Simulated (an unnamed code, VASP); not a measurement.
**CdSb2O2 in VASP and in the unnamed code**

```xyz
5
Lattice="3.9144 0.0000 0.0000 -1.9572 3.3900 0.0000 0.0000 0.0000 7.6366" Properties=species:S:1:pos:R:3 pbc="T T T"
Cd    0.0000    0.0000    0.0000
Sb    1.9572    1.1300    2.3922
Sb    0.0000    2.2600    5.2444
O     1.9572    1.1300    4.5193
O     0.0000    2.2600    3.1172
```

Change from the starting cell: species swapped into the EuMg2Bi2 type (P-3m1, No. 164).

Alike in both runs: functional PBE; k mesh 12 × 12 × 6; occupations gaussian, width 0.1 eV; no spin polarisation.

The unnamed code relaxed the structure, and its values are those at the end. VASP's run is a single point on that final structure, the one shown.

|  | VASP | unnamed code |
| --- | --- | --- |
| version | VASP 6.6.1 | unnamed code |
| potentials or method | VASP PAW PBE potentials, release 64 (Cd, Sb, O) | scalar-relativistic, plane waves, PAW |
| plane-wave cutoff (eV) | 520 | 420 |
| valence electrons in the cell | 34 | 62 |

```tsv
	VASP	unnamed code	unnamed code less VASP
gap on the k mesh at the Fermi level (eV)	none	none	-
pressure (GPa)	-0.4	0.0	+0.40
rms of the force components (eV/Å)	0.019	0.000	-0.0192
```

A gap of «none» marks a metal or a gap that the smearing closes. VASP's potentials hold 34 valence electrons a cell and the unnamed code's 62, so a difference there can come from the potentials and not from the codes.

Spin-orbit coupling is off throughout.

Time and hardware:

|  | VASP | unnamed code |
| --- | --- | --- |
| wall time | not given | 93 s |
| run on | 1 core | 1 thread |
| processor | Intel Xeon 6975P-C (Granite Rapids) | Arm Neoverse V1 |
| launch command | `mpirun -np 1 vasp_std > vasp.out` | `dft run input.yaml --threads 1 --pin off --max-ram 2560MiB --backend cpu --events-out ev --progress --plain --runs-dir out` |

Each time is that of a single run on a host shared with other jobs, which can slow it. The unnamed code's time covers its whole relaxation, of 4 steps. The unnamed code was a development build. These times show the scale of the cost.
